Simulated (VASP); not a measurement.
Input of a VASP 6.6.1 run:

File INCAR:

```
SYSTEM = LaAs
PREC     = Accurate       ! precision mode
ENCUT    = 520            ! plane-wave cutoff, eV
EDIFF    = 1E-7           ! SCF threshold, eV
ISMEAR   = -1             ! smearing method
SIGMA    = 0.1            ! smearing width, eV
LREAL    = .FALSE.        ! projectors in reciprocal space
LASPH    = .TRUE.         ! aspherical terms in the spheres
NELM     = 100            ! most SCF steps
ALGO     = Normal         ! electronic algorithm
ISIF     = 2              ! what is computed and relaxed
LWAVE    = .FALSE.        ! write WAVECAR
LCHARG   = .FALSE.        ! write CHGCAR
GGA      = CA             ! functional
NBANDS   = 15             ! bands
```

Contents of KPOINTS:

```
Automatic mesh
0
G
  6 6 6
  0 0 0
```

Contents of POSCAR:

```
LaAs
1.0
    0.0609300000      3.0083500000      3.0295100000
    3.0377100000     -0.0333200000      3.1237600000
    3.0708700000      3.1357700000     -0.0664800000
La As
1 1
Direct
    0.4880000000      0.5057300000      0.5221300000
    0.0239600000      0.9866400000      0.9817300000
```

Potentials or basis: VASP PAW LDA potentials, release 64 (La, As).

The run is started by

```console
$ cat potpaw_LDA.64/La/POTCAR potpaw_LDA.64/As/POTCAR > POTCAR
$ mpirun -np 1 vasp_std > vasp.out
```

Task: Estimate the band gap on the k mesh.

Result: Zero (bands 8 and 9 overlap by 0.11 eV).

Task: Predict the largest force.

Result: 0.783 eV/Å.

Task: What does it give for the pressure?

Result: -2.0 GPa.

Stress tensor (GPa, compression positive):
```
 1.85 -0.87  0.06
-0.87 -3.58  1.54
 0.06  1.54 -4.22
```

Caveat: the stress differs along the axes, from -4 to 2 GPa; semilocal functionals underestimate gaps, and a narrow one can read as zero; spin-orbit coupling is left out, which moves the levels of the heavy elements.

Cost: the LDA single point behind this (2 atoms in its input) took 70 s of wall time on one MPI rank of Intel Xeon 8259CL. The host was shared with other jobs, which can slow a run.
